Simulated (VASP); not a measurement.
# AlGa2N3 (P3m1) in VASP: vibrations by perturbation theory with PBE

Aim: the vibrations by perturbation theory of AlGa2N3 with PBE.

Everything below comes from runs of VASP 6.6.1. Logs are shortened: lines on timing, memory, paths and dates and some standing lists are left out, and cuts for length are marked.

## Step 1: The cell of the first run

It takes space group P3m1 (No. 156, trigonal). The conventional cell has a = 3.182 Å, b = 3.182 Å, c = 7.795 Å, α = 90.00°, β = 90.00°, γ = 120.00°. Within 2.5 Å of Al (site symmetry 3m) lie 4 N at 1.90 to 1.93 Å. Ga (site symmetry 3m) has 4 N at 1.96 to 1.98 Å within 2.6 Å. Ga (site symmetry 3m) has 4 N at 1.96 to 1.97 Å within 2.6 Å. N (site symmetry 3m) has 4 Ga at 1.96 to 1.97 Å within 2.6 Å. N (site symmetry 3m) has 1 Al at 1.90 Å and 3 Ga at 1.96 Å within 2.5 Å. N (site symmetry 3m) has 3 Al at 1.93 Å and 1 Ga at 1.98 Å within 2.6 Å.

## Step 2: Vibrations by perturbation theory, PBE

INCAR

```
SYSTEM = AlGa2N3
ALGO = Normal
EDIFF = 1E-8
ENCUT = 520
GGA = PE
IBRION = 8
ISIF = 2
ISMEAR = 0
LASPH = .True.
LCHARG = .False.
LEPSILON = .True.
LREAL = .False.
LWAVE = .False.
NBANDS = 31
NELM = 100
NSW = 1
PREC = Accurate
SIGMA = 0.01
```

KPOINTS

```
k-points
0
Gamma
  12 12 4
  0 0 0
```

POSCAR

```
AlGa2N3
1.0
    3.1819212526      0.0000000000      0.0000000000
   -1.5909606263      2.7556246376      0.0000000000
    0.0000000000      0.0000000000      7.7954767728
Al Ga N
1 2 3
Direct
    0.6666666667      0.3333333333      0.3330862428
    0.0000000000      0.0000000000      0.0027623631
    0.3333333333      0.6666666667      0.6640696298
    0.3333333333      0.6666666667      0.9163169748
    0.6666666667      0.3333333333      0.5767847874
    0.0000000000      0.0000000000      0.2569800020
```

Potentials or basis: VASP PAW PBE potentials, release 64 (Al, Ga_d, N).

Started as:

```
> cat potpaw_PBE.64/Al/POTCAR potpaw_PBE.64/Ga_d/POTCAR potpaw_PBE.64/N/POTCAR > POTCAR
> mpirun -np 1 vasp_std > vasp.out
```

OUTCAR:

```text
SYSTEM = AlGa2N3
   EDIFF = 1E-8
   ENCUT = 520
   GGA = PE
   IBRION = 8
   ISIF = 2
   ISMEAR = 0
   LASPH = .True.
   LEPSILON = .True.
   LREAL = .False.
   NELM = 100
   NSW = 1
   PREC = Accurate

 ion  position               nearest neighbor table
   1  0.667  0.333  0.333-   5 1.90   6 1.93   6 1.93   6 1.93
   2  0.000  0.000  0.003-   4 1.96   4 1.96   4 1.96   6 1.98
   3  0.333  0.667  0.664-   5 1.96   5 1.96   5 1.96   4 1.97
   4  0.333  0.667  0.916-   2 1.96   2 1.96   2 1.96   3 1.97
   5  0.667  0.333  0.577-   1 1.90   3 1.96   3 1.96   3 1.96
   6  0.000  0.000  0.257-   1 1.93   1 1.93   1 1.93   2 1.98

  LATTYP: Found a hexagonal cell.
 ALAT       =     3.1819212526
 C/A-ratio  =     2.4499276236

  Lattice vectors:

 A1 = (   3.1819212526,   0.0000000000,   0.0000000000)
 A2 = (  -1.5909606263,   2.7556246376,   0.0000000000)
 A3 = (   0.0000000000,   0.0000000000,   7.7954767728)

Analysis of symmetry for initial positions (statically):
=====================================================================
 Subroutine PRICEL returns:
 Original cell was already a primitive cell.

 Routine SETGRP: Setting up the symmetry group for a
 hexagonal supercell.

 Subroutine GETGRP returns: Found  6 space group operations
 (whereof  6 operations were pure point group operations)
 out of a pool of 24 trial point group operations.

The static configuration has the point symmetry C_3v.

Analysis of symmetry for dynamics (positions and initial velocities):
=====================================================================
 Subroutine PRICEL returns:
 Original cell was already a primitive cell.

 Routine SETGRP: Setting up the symmetry group for a
 hexagonal supercell.

 Subroutine GETGRP returns: Found  6 space group operations
 (whereof  6 operations were pure point group operations)
 out of a pool of 24 trial point group operations.

The dynamic configuration has the point symmetry C_3v.

 Subroutine INISYM returns: Found  6 space group operations
 (whereof  6 operations are pure point group operations),
 and found     1 'primitive' translations

----------------------------------------------------------------------------------------

                                     Primitive cell

  volume of cell :      68.3521
[... 1065 lines left out ...]

 PIEZOELECTRIC TENSOR (including local field effects)  for field in x, y, z        (e  Angst)
          XX          YY          ZZ          XY          YZ          ZX
  --------------------------------------------------------------------------------
  x     0.00000     0.00000     0.00000     3.13629     0.00000     2.30359
  y     3.13629    -3.13629    -0.00000     0.00000     2.30359     0.00000
  z     2.23352     2.23352    -4.36016     0.00000     0.00000     0.00000

 PIEZOELECTRIC TENSOR (including local field effects)  for field in x, y, z        (C/m^2)
          XX          YY          ZZ          XY          YZ          ZX
  --------------------------------------------------------------------------------
  x     0.00000     0.00000     0.00000     0.73515     0.00000     0.53996
  y     0.73515    -0.73515    -0.00000     0.00000     0.53996     0.00000
  z     0.52354     0.52354    -1.02202     0.00000     0.00000     0.00000

 BORN EFFECTIVE CHARGES (including local field effects) (in |e|, cummulative output)
 ---------------------------------------------------------------------------------
 ion    1
    1     2.53693     0.00000     0.00000
    2     0.00000     2.53693     0.00000
    3     0.00000     0.00000     2.79114
 ion    2
    1     2.65080     0.00000     0.00000
    2     0.00000     2.65080    -0.00000
    3     0.00000    -0.00000     2.42574
 ion    3
    1     2.65723     0.00000    -0.00000
    2     0.00000     2.65723    -0.00000
    3     0.00000    -0.00000     2.64119
 ion    4
    1    -2.63866     0.00000     0.00000
    2     0.00000    -2.63866    -0.00000
    3     0.00000     0.00000    -2.49429
 ion    5
    1    -2.69288     0.00000     0.00000
    2     0.00000    -2.69288     0.00000
    3     0.00000    -0.00000    -2.67172
 ion    6
    1    -2.51342     0.00000     0.00000
    2     0.00000    -2.51342     0.00000
    3     0.00000     0.00000    -2.69206

 INTERNAL STRAIN TENSOR FOR ION    6 for displacements in x,y,z  (eV/Angst):
          X           Y           Z          XY          YZ          ZX
  --------------------------------------------------------------------------------
  x     0.00000     0.00000     0.00000     5.58125     0.00000     3.80763
  y     5.58125    -5.58125     0.00000     0.00000     3.81281     0.00000
  z     3.29916     3.29916    -6.81100     0.00000     0.00000     0.00000

 SECOND DERIVATIVES (NOT SYMMETRIZED)
 ------------------------------------
               1X          1Y          1Z          2X          2Y          2Z          3X          3Y          3Z          4X          4Y          4Z          5X          5Y          5Z          6X          6Y          6Z
  1X   -13.022274    0.000000    0.000000    0.224854    0.000000    0.000000    0.302232    0.000000    0.000000   -0.008398    0.000000    0.000000    1.276849    0.000000    0.000000   11.226738    0.000000    0.000000
  1Y     0.000000  -13.022274    0.000000   -0.000000    0.224854    0.000000   -0.000000    0.302232    0.000000    0.000000   -0.008398    0.000000   -0.000000    1.276849    0.000000   -0.000000   11.226738    0.000000
  1Z     0.000000    0.000000  -23.653224    0.000000   -0.000000    5.065356    0.000000    0.000000    5.017227    0.000000    0.000000   -2.903251    0.000000    0.000000    9.240352    0.000000   -0.000000    7.233540
  2X     0.218135    0.000000    0.000000  -12.488206   -0.000000    0.000000    0.224879    0.000000    0.000000   11.131472    0.000000    0.000000   -0.072299    0.000000    0.000000    0.986020    0.000000    0.000000
  2Y    -0.000000    0.218135    0.000000    0.000000  -12.488206    0.000000    0.000000    0.224879    0.000000    0.000000   11.131472    0.000000    0.000000   -0.072299    0.000000    0.000000    0.986020    0.000000
  2Z     0.000000    0.000000    5.076410    0.000000    0.000000  -21.053308    0.000000    0.000000    4.833673    0.000000    0.000000    7.028177   -0.000000    0.000000   -2.892643    0.000000    0.000000    7.007691
  3X     0.295080    0.000000    0.000000    0.224273    0.000000    0.000000  -12.058208    0.000000    0.000000    0.871221    0.000000    0.000000   10.732495    0.000000    0.000000   -0.064860    0.000000    0.000000
  3Y     0.000000    0.295080    0.000000    0.000000    0.224273    0.000000    0.000000  -12.058208    0.000000    0.000000    0.871221    0.000000    0.000000   10.732495    0.000000    0.000000   -0.064860    0.000000
  3Z     0.000000    0.000000    5.018599    0.000000    0.000000    4.842243    0.000000    0.000000  -21.541429    0.000000    0.000000    7.813909    0.000000    0.000000    7.118448    0.000000    0.000000   -3.251770
  4X    -0.005442    0.000000    0.000000   11.140413   -0.000000    0.000000    0.880565    0.000000    0.000000  -12.981339    0.000000    0.000000    0.570580    0.000000    0.000000    0.395224    0.000000    0.000000
  4Y     0.000000   -0.005442    0.000000    0.000000   11.140413    0.000000   -0.000000    0.880565    0.000000   -0.000000  -12.981339    0.000000    0.000000    0.570580    0.000000    0.000000    0.395224    0.000000
  4Z     0.000000    0.000000   -2.901832    0.000000    0.000000    7.018622    0.000000   -0.000000    7.809233    0.000000    0.000000  -19.018864    0.000000    0.000000    3.592865    0.000000   -0.000000    3.499976
  5X     1.278354    0.000000    0.000000   -0.065001   -0.000000    0.000000   10.741615    0.000000    0.000000    0.569665    0.000000    0.000000  -12.983545    0.000000    0.000000    0.458911    0.000000    0.000000
  5Y     0.000000    1.278354    0.000000    0.000000   -0.065001    0.000000    0.000000   10.741615    0.000000    0.000000    0.569665    0.000000    0.000000  -12.983545    0.000000    0.000000    0.458911    0.000000
  5Z     0.000000    0.000000    9.240933    0.000000    0.000000   -2.901097    0.000000    0.000000    7.111442    0.000000    0.000000    3.590946    0.000000    0.000000  -20.836037    0.000000    0.000000    3.793813
  6X    11.228260    0.000000    0.000000    0.993252    0.000000    0.000000   -0.056657   -0.000000    0.000000    0.393654    0.000000    0.000000    0.461270    0.000000    0.000000  -13.019778   -0.000000    0.000000
  6Y     0.000000   11.228260    0.000000    0.000000    0.993252    0.000000    0.000000   -0.056657    0.000000    0.000000    0.393654    0.000000    0.000000    0.461270    0.000000    0.000000  -13.019778    0.000000
  6Z    -0.000000   -0.000000    7.230527    0.000000    0.000000    7.003965    0.000000    0.000000   -3.258274    0.000000    0.000000    3.499007    0.000000   -0.000000    3.794467    0.000000    0.000000  -18.269691

 Eigenvectors and eigenvalues of the dynamical matrix
 ----------------------------------------------------

   1 f  =   21.807006 THz   137.017462 2PiTHz  727.403437 cm-1    90.186491 meV
             X         Y         Z           dx          dy          dz
      1.590961  0.918542  2.596566     0.000000    0.000000   -0.445204
      0.000000  0.000000  0.021534     0.000000    0.000000    0.125272
     -0.000000  1.837083  5.176739     0.000000   -0.000000    0.017676
     -0.000000  1.837083  7.143128    -0.000000   -0.000000   -0.528738
      1.590961  0.918542  4.496312    -0.000000    0.000000    0.699926
      0.000000  0.000000  2.003282    -0.000000   -0.000000    0.127780
[... 145 lines left out ...]
  18 f/i=    0.009686 THz     0.060858 2PiTHz    0.323087 cm-1     0.040058 meV
             X         Y         Z           dx          dy          dz
      1.590961  0.918542  2.596566    -0.356591    0.038426   -0.000000
      0.000000  0.000000  0.021534    -0.575255    0.061989   -0.000000
     -0.000000  1.837083  5.176739    -0.575957    0.062064   -0.000000
     -0.000000  1.837083  7.143128    -0.257537    0.027752   -0.000000
      1.590961  0.918542  4.496312    -0.257762    0.027776   -0.000000
      0.000000  0.000000  2.003282    -0.256814    0.027674   -0.000000

--------------------------------------------------------------------------------------------------------

 MACROSCOPIC STATIC DIELECTRIC TENSOR IONIC CONTRIBUTION
 ------------------------------------------------------
           4.524086    -0.000000     0.000000
          -0.000000     4.524086     0.000000
           0.000000     0.000000     4.525809
 ------------------------------------------------------

 ELASTIC MODULI CONTR FROM IONIC RELAXATION (kBar)
 Direction    XX          YY          ZZ          XY          YZ          ZX
 --------------------------------------------------------------------------------
 XX        -314.7238     90.7601    216.0613      0.0000   -139.2381      0.0000
 YY          90.7601   -314.7238    216.0613     -0.0000    139.2381     -0.0000
 ZZ         216.0613    216.0613   -427.1294      0.0000      0.0000      0.0000
 XY           0.0000     -0.0000      0.0000   -202.7419      0.0000   -146.2589
 YZ        -139.2381    139.2381      0.0000      0.0000    -95.9583      0.0000
 ZX           0.0000     -0.0000      0.0000   -146.2589      0.0000   -108.0929
 --------------------------------------------------------------------------------

 PIEZOELECTRIC TENSOR IONIC CONTR  for field in x, y, z        (C/m^2)
          XX          YY          ZZ          XY          YZ          ZX
  --------------------------------------------------------------------------------
  x     0.00000    -0.00000     0.00000    -0.89742     0.00000    -0.64110
  y    -0.89742     0.89742     0.00000     0.00000    -0.61444     0.00000
  z    -0.65690    -0.65690     1.29702    -0.00000    -0.00000    -0.00000
```

Wall time 2.8 h (1 thread of Oxide Virtual Turin-like, shared host); peak memory 1.4 GiB.

What came out:

```yaml
Electronic_dielectric_tensor_diagonal: 5.49, 5.49, 5.47
Born_charges_mean_of_the_diagonal: Al +2.62; Ga +2.58, +2.65; N -2.59, -2.69, -2.57 e
Highest_phonon_frequency_at_Γ_LO-TO_splitting_left_out: 727 cm⁻¹
```

Phonon frequencies in cm⁻¹ (negative: imaginary):
| q point | frequencies |
| --- | --- |
| (0.000, 0.000, 0.000) | 0 0 0 121 121 167 167 284 377 532 532 545 545 561 601 601 683 727 |

Electronic dielectric tensor:
```
5.49 0.00 0.00
0.00 5.49 0.00
0.00 0.00 5.47
```

Born effective charge tensors (e):
atom 1, Al
```
2.54 0.00 0.00
0.00 2.54 0.00
0.00 0.00 2.79
```
atom 2, Ga
```
2.65 0.00 0.00
0.00 2.65 0.00
0.00 0.00 2.43
```
atom 3, Ga
```
2.66 0.00 0.00
0.00 2.66 0.00
0.00 0.00 2.64
```
atom 4, N
```
-2.64  0.00  0.00
 0.00 -2.64  0.00
 0.00  0.00 -2.49
```
atom 5, N
```
-2.69  0.00  0.00
 0.00 -2.69  0.00
 0.00  0.00 -2.67
```
atom 6, N
```
-2.51  0.00  0.00
 0.00 -2.51  0.00
 0.00  0.00 -2.69
```
